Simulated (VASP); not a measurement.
Write the native input for VASP 6.6.1 that does the following.

```
Task                   : relaxation of cell and atoms
Functional             : PBE
Potentials or basis    : VASP PAW PBE potentials, release 64 (Si, B)
Cutoff                 : 500 eV
k mesh                 : 8 × 8 × 4
Occupations            : gaussian, width 0.2 eV
Spin                   : no spin polarisation
Dipole correction      : no
Further INCAR settings : ALGO = Normal; EDIFF = 1e-07; IBRION = 2; EDIFFG = -0.08; NSW = 36; ISIF = 3
```

The structure of SiB2 lies in POSCAR:

```
SiB2
1.0
    2.4213626700      0.0000000000      0.0000000000
    0.0000000000      2.4213626700      0.0000000000
    0.0000000000      0.0000000000      4.6262098200
Si B
1 2
Direct
    0.0000000000      0.0000000000      0.0000000000
    0.5000000000      0.5000000000      0.2700000100
    0.5000000000      0.5000000000      0.7299999900
```

The cell was generated, and may not be a known phase.

The input as run:

INCAR

```
SYSTEM = SiB2
PREC     = Accurate       ! precision mode
ENCUT    = 500            ! plane-wave cutoff, eV
EDIFF    = 1E-7           ! SCF threshold, eV
ISMEAR   = 0              ! smearing method
SIGMA    = 0.2            ! smearing width, eV
LREAL    = .FALSE.        ! projectors in reciprocal space
LASPH    = .TRUE.         ! aspherical terms in the spheres
NELM     = 120            ! most SCF steps
ALGO     = Normal         ! electronic algorithm
ISIF     = 3              ! what is computed and relaxed
LWAVE    = .FALSE.        ! write WAVECAR
LCHARG   = .FALSE.        ! write CHGCAR
GGA      = PE             ! functional
IBRION   = 2              ! ionic algorithm
NSW      = 36             ! ionic steps
EDIFFG   = -0.08          ! ionic threshold
GGA_COMPAT= .FALSE.      
NELMIN   = 4
```

KPOINTS

```
regular mesh
0
G
  8 8 4
  0 0 0
```

Potentials or basis: VASP PAW PBE potentials, release 64 (Si, B).

Command:

```bash
$ cat potpaw_PBE.64/Si/POTCAR potpaw_PBE.64/B/POTCAR > POTCAR
$ mpirun -np 1 vasp_std > vasp.out
```

It gave:

| Property | Result |
| --- | --- |
| Relaxed volume | 9.31 Å³/atom |
| Relaxed cell | a = 2.522 Å, b = 2.522 Å, c = 4.392 Å, α = 90.00°, β = 90.00°, γ = 90.00° |
| Space group after relaxing (to 0.1 Å) | P4/mmm (No. 123) |
| Energy gained by relaxing | 384.3 meV/atom |
| Ionic steps | 8 |
| Pressure after relaxing | 0.1 GPa |
| Largest force after relaxing | 0.057 eV/Å |
| Band gap on the k mesh | zero (bands 5 and 6 overlap by 7.31 eV) |

Caveat: the relaxation stopped at a loose force limit of 0.08 eV/Å, so its end isn't a converged minimum.

Wall time 37 s on 1 thread of Intel Xeon 8481C (shared host), peak memory 0.14 GiB.
